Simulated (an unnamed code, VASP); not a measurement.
## Two plane-wave programs on H

File INCAR:

```
PREC = Accurate
ENCUT = 520
EDIFF = 1E-7
ISMEAR = 0
SIGMA = 0.02
LREAL = F
LASPH = T
NELM = 100
ALGO = Normal
ISIF = 2
LWAVE = F
LCHARG = F
GGA = PE
NBANDS = 10
```

File KPOINTS:

```
regular mesh
0
Gamma
  9 9 6
```

Contents of POSCAR:

```
H
1.0
    3.8327189709      0.0099075365     -0.0090243065
   -1.9077793072      3.2867085834     -0.0102869915
   -0.0118596546     -0.0224576439      4.9403283911
H
4
Direct
    0.3324026148      0.6732789102      0.1792581021
    0.6694088682      0.3311773608      0.6800942984
    0.6635615433      0.3366800437      0.8208330473
    0.3346254702      0.6588606784      0.3198125707
```

Input for the unnamed code:

```yaml
crystal:
  lattice:
    - [3.8327189709, 0.0099075365, -0.0090243065]
    - [-1.9077793072, 3.2867085834, -0.0102869915]
    - [-0.0118596546, -0.0224576439, 4.9403283911]
  atoms:
    - { symbol: H, position: [0.3324026148, 0.6732789102, 0.1792581021] }
    - { symbol: H, position: [0.6694088682, 0.3311773608, 0.6800942984] }
    - { symbol: H, position: [0.6635615433, 0.3366800437, 0.8208330473] }
    - { symbol: H, position: [0.3346254702, 0.6588606784, 0.3198125707] }
basis:
  ecutwfc: 420
kpoints:
  mp_grid: { grid: [9, 9, 6] }
hamiltonian:
  xc: pbe
scf:
  occupations: { method: gaussian, width: 0.02 }
output:
  forces: true
  stress: true
  eigenvalues: true
  populations: true
```

Change from the starting cell: all atoms moved at random, cell strained at random.

Alike in both runs: task single point; functional PBE; k mesh 9 × 9 × 6; occupations gaussian, width 0.02 eV; no spin polarisation.

```csv
,VASP,unnamed code
version,VASP 6.6.1,unnamed code
potentials or method,"VASP PAW PBE potentials, release 64 (H)","scalar-relativistic, plane waves, PAW"
plane-wave cutoff (eV),520,420
valence electrons in the cell,4,4
```

The unnamed code gave:

| Quantity | Value |
| --- | --- |
| gap on the k mesh at the Fermi level (eV) | 9.98 |
| least direct gap on the mesh (eV) | 9.98 |
| pressure (GPa) | 2.7 |
| traceless stress, the component that is largest in VASP (GPa) | 5.26 |
| rms of the force components (eV/Å) | 1.279 |

**Question.** Estimate VASP's values.

**Answer.** gap on the k mesh at the Fermi level (eV): 9.98; least direct gap on the mesh (eV): 9.98; pressure (GPa): 2.5; traceless stress, the component that is largest in VASP (GPa): 5.21; rms of the force components (eV/Å): 1.272.

Atom by atom the forces differ by 0.006 eV/Å (rms over components). With one functional, cell and mesh, what is left measures potentials, basis and numerics.

Cost of the runs:

- unnamed code: 21 s of wall time on 1 thread (processor not recorded), started by `dft run input.yaml --threads 1 --pin off --max-ram 1331MiB --backend cpu --events-out ev --progress --plain --runs-dir out`.

Each run was timed once on a host shared with other jobs, which can slow it. A time includes anything else that the run computed. The unnamed code was a development build.
